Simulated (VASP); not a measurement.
Here is a VASP 6.6.1 calculation.

Contents of INCAR:

```
PREC = Accurate
ENCUT = 600
EDIFF = 1E-6
ISMEAR = -1
SIGMA = 0.1
LREAL = False
LASPH = True
NELM = 200
ALGO = Normal
ISIF = 2
LWAVE = False
LCHARG = False
ISPIN = 2
MAGMOM = 2
LORBIT = 11
LMAXMIX = 4
GGA = PE
NBANDS = 15
GGA_COMPAT = False
```

File KPOINTS:

```
Automatic mesh
0
Gamma
  12 12 12
```

The input POSCAR:

```
Ni
1.0
    0.0000000000      1.7777000000      1.7777000000
    1.7777000000      0.0000000000      1.7777000000
    1.7777000000      1.7777000000      0.0000000000
Ni
1
Direct
    0.0000000000      0.0000000000      0.0000000000
```

Potentials or basis: VASP PAW PBE potentials, release 64 (Ni).

Run with:

```console
$ cat potpaw_PBE.64/Ni/POTCAR > POTCAR
$ mpirun -np 1 vasp_std > vasp.out
```

(1) Estimate the net moment.

(2) Predict the site moments.

(3) Estimate the pressure.

Answers

(1) 0.65 μB per cell.

(2) Ni +0.66 μB.

(3) -5.3 GPa.

Caveat: the cell stands under tension.

The PBE single point behind this took 40 s of wall time on one MPI rank of Intel Xeon (Emerald Rapids). The host was shared with other jobs, which can slow a run.
